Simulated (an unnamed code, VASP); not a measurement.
# Two plane-wave programs on SnGe5

```
Sn Ge
1.0
     5.63225    0.00000    0.00000
    -2.81613    4.87767    0.00000
     0.00000    0.00000    4.60528
Sn Ge
1 5
Cartesian
  0.0000 0.0000 0.0000
  0.0000 3.2518 0.0000
  2.8161 1.6259 0.0000
  2.8161 0.0000 2.3026
  1.4081 2.4388 2.3026
  -1.4081 2.4388 2.3026
```

Change from the starting cell: species swapped into the NdPt5 type (P6/mmm, No. 191).

Alike in both runs: task relaxation of cell and atoms; functional PBE; k mesh 12 × 12 × 8; occupations gaussian, width 0.1 eV; no spin polarisation.

|  | VASP | unnamed code |
| --- | --- | --- |
| version | VASP 6.6.1 | unnamed code |
| potentials or method | VASP PAW PBE potentials, release 64 (Sn_d, Ge_d) | scalar-relativistic, plane waves, PAW |
| plane-wave cutoff (eV) | 600 | 420 |
| valence electrons in the cell | 84 | 84 |

```tsv
	VASP	unnamed code	unnamed code less VASP
gap on the k mesh at the Fermi level, each at its own relaxed structure (eV)	none	none	-
relaxed volume (Å³/atom)	22.15	22.14	-0.010
relaxed length of the cell vector where the two differ most in proportion (Å)	5.045	5.044	-0.0014
```

A gap of «none» marks a metal or a gap that the smearing closes.

Cost of the runs:

- unnamed code: 293 s of wall time on 1 thread of an Intel Xeon Platinum 8259CL (Skylake/Cascade Lake), started by `dft run input.yaml --threads 1 --pin off --max-ram 2560MiB --backend cpu --events-out ev --progress --plain --runs-dir out`.

Each run was timed once on a host shared with other jobs, which can slow it. The unnamed code's time covers its whole relaxation, of 9 steps. The unnamed code was a development build. These times show the scale of the cost.
